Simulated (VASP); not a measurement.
A run of VASP 6.6.1 is set up as follows.

File INCAR:

```
SYSTEM = In3B2H3
PREC = Accurate ; ENCUT = 500
EDIFF = 1E-7 ; ISMEAR = 0
SIGMA = 0.15 ; LREAL = .False.
LASPH = .True. ; NELM = 120
ALGO = Normal ; ISIF = 3
LWAVE = .False. ; LCHARG = .False.
GGA = PE ; IBRION = 2
NSW = 36 ; EDIFFG = -0.08
GGA_COMPAT = .False. ; NELMIN = 4
```

File KPOINTS:

```
regular mesh
0
Gamma
  2 2 3
  0 0 0
```

Contents of POSCAR:

```
In3B2H3
1.0
    6.1843743800      0.0000000000      0.0000000000
   -3.0921871900      5.3558253200      0.0000000000
    0.0000000000      0.0000000000      4.0890400200
In B H
3 2 3
Direct
    0.5000000000      0.0000000000      0.5000000000
    0.0000000000      0.5000000000      0.5000000000
    0.5000000000      0.5000000000      0.5000000000
    0.3333333300      0.6666666700      0.5000000000
    0.6666666700      0.3333333300      0.5000000000
    0.5000000000      0.0000000000      0.0000000000
    0.0000000000      0.5000000000      0.0000000000
    0.5000000000      0.5000000000      0.0000000000
```

Potentials or basis: VASP PAW PBE potentials, release 64 (In_d, B, H).

The run is started by

```sh
$ cat potpaw_PBE.64/In_d/POTCAR potpaw_PBE.64/B/POTCAR potpaw_PBE.64/H/POTCAR > POTCAR
$ mpirun -np 1 vasp_std > vasp.out
```

(1) Predict the space group after relaxing (to 0.1 Å).

(2) Estimate the band gap on the k mesh.

(3) Estimate the relaxed volume.

(4) Predict the relaxed cell.

## Answers

(1) P6/mmm (No. 191).

(2) zero (bands 24 and 25 overlap by 1.02 eV).

(3) 25.44 Å³/atom.

(4) a = 7.740 Å, b = 7.740 Å, c = 3.923 Å, α = 90.00°, β = 90.00°, γ = 120.00°.

Caveat: the k points lie up to 0.53 Å⁻¹ apart in the final cell, too coarse for converged energies and pressures of a metal; the volume moved by over 15 % at a fixed basis, so the end points are rough; spin-orbit coupling is left out, which moves the levels of the heavy elements.

Cost: the PBE cell relaxation behind this (8 atoms in its input) took 6.3 min of wall time on one MPI rank of Intel Xeon 8259CL. The host was shared, so the time is rough.
